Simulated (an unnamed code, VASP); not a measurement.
**CdH6 in VASP and in the unnamed code**

The input INCAR:

```
ALGO = Normal ; EDIFF = 1E-7
EDIFFG = -0.04 ; ENCUT = 630
GGA = PE ; GGA_COMPAT = False
IBRION = 2 ; ISIF = 3
ISMEAR = 0 ; LASPH = True
LCHARG = False ; LREAL = False
LWAVE = False ; NELM = 120
NELMIN = 4 ; NSW = 90
PREC = Accurate ; SIGMA = 0.1
```

File KPOINTS:

```
k-points
0
Gamma
  4 4 6
```

File POSCAR:

```
CdH6
1.0
    4.5321884600      0.0000000000      0.0000000000
    0.0000000000      4.5321884600      0.0000000000
    0.0000000000      0.0000000000      3.5596926900
Cd H
1 6
Direct
    0.0000000000      0.0000000000      0.9633807600
    0.2258818100      0.2258818100      0.4512058400
    0.7741181900      0.7741181900      0.4512058400
    0.7741181900      0.2258818100      0.4512058400
    0.2258818100      0.7741181900      0.4512058400
    0.5000000000      0.0000000000      0.0084999200
    0.0000000000      0.5000000000      0.0084999200
```

Input for the unnamed code:

```yaml
crystal:
  lattice:
    - [4.53218846, 0.0, 0.0]
    - [0.0, 4.53218846, 0.0]
    - [0.0, 0.0, 3.55969269]
  atoms:
    - { symbol: Cd, position: [0.0, 0.0, 0.96338076] }
    - { symbol: H, position: [0.22588181, 0.22588181, 0.45120584] }
    - { symbol: H, position: [0.77411819, 0.77411819, 0.45120584] }
    - { symbol: H, position: [0.77411819, 0.22588181, 0.45120584] }
    - { symbol: H, position: [0.22588181, 0.77411819, 0.45120584] }
    - { symbol: H, position: [0.5, 0.0, 0.00849992] }
    - { symbol: H, position: [0.0, 0.5, 0.00849992] }
basis:
  ecutwfc: 420
kpoints:
  mp_grid: { grid: [4, 4, 6] }
hamiltonian:
  xc: pbe
scf:
  occupations: { method: gaussian, width: 0.1 }
  lower_state_search: "off"
output:
  forces: true
  stress: true
  eigenvalues: true
relax:
  adjacent_minimum: "off"
  f_tol: 0.04
  max_steps: 70
  cell: { stress_tol: 0.4 }
```

Alike in both runs: task relaxation of cell and atoms; functional PBE; k mesh 4 × 4 × 6; occupations gaussian, width 0.1 eV; no spin polarisation.

|  | VASP | unnamed code |
| --- | --- | --- |
| version | VASP 6.6.1 | unnamed code |
| potentials or method | VASP PAW PBE potentials, release 64 (Cd_sv_GW, H) | scalar-relativistic, plane waves, PAW |
| plane-wave cutoff (eV) | 630 | 420 |
| valence electrons in the cell | 26 | 26 |

|  | VASP | unnamed code | unnamed code less VASP |
| --- | --- | --- | --- |
| gap on the k mesh at the Fermi level, each at its own relaxed structure (eV) | none | none | - |
| relaxed volume (Å³/atom) | 7.14 | 9.30 | +2.154 |
| relaxed length of the cell vector where the two differ most in proportion (Å) | 4.373 | 5.155 | +0.7819 |

A gap of «none» marks a metal or a gap that the smearing closes. One of these differences is far larger than is usual between the two programs; its cause wasn't traced.

Noted on VASP's run: the volume moved by over 15 %.

Run times:

- unnamed code: 154 s of wall time on 1 thread of an Intel Xeon at 2.5 GHz (Skylake/Cascade Lake), started by `dft run input.yaml --threads 1 --pin off --max-ram 2560MiB --backend cpu --events-out ev --progress --plain --runs-dir out`.

Each run was timed once on a host shared with other jobs, which can slow it. The unnamed code's time covers its whole relaxation, of 24 steps. The unnamed code was a development build.
